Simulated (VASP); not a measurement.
Input of a VASP 6.6.1 run:

File POSCAR:

```
Ir
1.0
    0.0000000000      1.9269646676      1.9269646676
    1.9269646676      0.0000000000      1.9269646676
    1.9269646676      1.9269646676      0.0000000000
Ir
1
Direct
    0.0000000000      0.0000000000      0.0000000000
```

File INCAR.step1:

```
SYSTEM = Ir
PREC = Accurate
ENCUT = 440
ISMEAR = -1
SIGMA = 0.03
LREAL = .False.
LASPH = .True.
NELM = 120
NBANDS = 10
GGA = PE
ALGO = Normal
EDIFF = 1E-5
LWAVE = .True.
LCHARG = .False.
GGA_COMPAT = .False.
```

INCAR.step2

```
SYSTEM = Ir
PREC = Accurate
ENCUT = 440
EDIFF = 1E-8
ISMEAR = -1
SIGMA = 0.03
LREAL = .False.
LASPH = .True.
NELM = 120
ALGO = Normal
ISIF = 2
LWAVE = .False.
LCHARG = .False.
METAGGA = R2SCAN
LMIXTAU = .True.
LEFG = .True.
NBANDS = 10
ISTART = 1
GGA_COMPAT = .False.
```

Contents of KPOINTS:

```
regular mesh
0
Gamma
  18 18 18
  0 0 0
```

Potentials or basis: VASP PAW PBE potentials, release 64 (Ir).

Launch:

```console
$ cat potpaw_PBE.64/Ir/POTCAR > POTCAR
$ cp INCAR.step1 INCAR
$ mpirun -np 1 vasp_std > vasp.out
$ cp INCAR.step2 INCAR
$ mpirun -np 1 vasp_std > vasp.out
```

(1) Predict the band gap on the k mesh.

(2) What does it give for the pressure?

Answers

(1) zero (an odd number of electrons rules out a gap without spin polarisation).

(2) -0.5 GPa.

Caveat: the PAW data sets were made with another functional, which shifts forces and pressure a little; spin-orbit coupling is left out, which moves the levels of the heavy elements.

Cost: the VASP run behind this took 2.2 min of wall time on one MPI rank of Intel Xeon 8481C. The host was shared, so the time is rough.
